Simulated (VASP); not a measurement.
Input of a VASP 6.6.1 run:

Contents of INCAR:

```
SYSTEM = BAs
PREC = Accurate ; ENCUT = 420
EDIFF = 1E-6 ; ISMEAR = 0
SIGMA = 0.03 ; LREAL = .False.
LASPH = .True. ; NELM = 120
ALGO = Normal ; ISIF = 2
LWAVE = .False. ; LCHARG = .True.
LDIPOL = .True. ; IDIPOL = 3
DIPOL = 0.5 0.5 0.294 ; GGA = PE
IVDW = 13 ; LELF = .True.
LVHAR = .True. ; LVACPOTAV = .True.
NBANDS = 11 ; GGA_COMPAT = .False.
NELMDL = -8
```

Contents of KPOINTS:

```
regular mesh
0
Gamma
  12 12 1
  0 0 0
```

POSCAR

```
BAs
1.0
    3.3720582596      0.0000000000      0.0000000000
   -1.6860291298      2.9202881159      0.0000000000
    0.0000000000      0.0000000000     23.8000000000
B As
1 1
Direct
    0.3333333333      0.6666666667      0.2941176471
    0.6666666667      0.3333333333      0.2941176471
```

Potentials or basis: VASP PAW PBE potentials, release 64 (B, As).

Run with:

```console
$ cat potpaw_PBE.64/B/POTCAR potpaw_PBE.64/As/POTCAR > POTCAR
$ mpirun -np 1 vasp_std > vasp.out
```

Task: Estimate the band gap on the k mesh.

Result: 0.74 eV.

Task: Predict the dispersion energy per atom.

Result: -0.161 eV.

Caveat: semilocal functionals underestimate gaps, and a narrow one can read as zero.

Time and hardware: the PBE+D4 single point behind this (2 atoms in its input) took 49 s of wall time on one MPI rank of AMD EPYC 7R13 (Zen 3). The host was shared, so the time is rough.
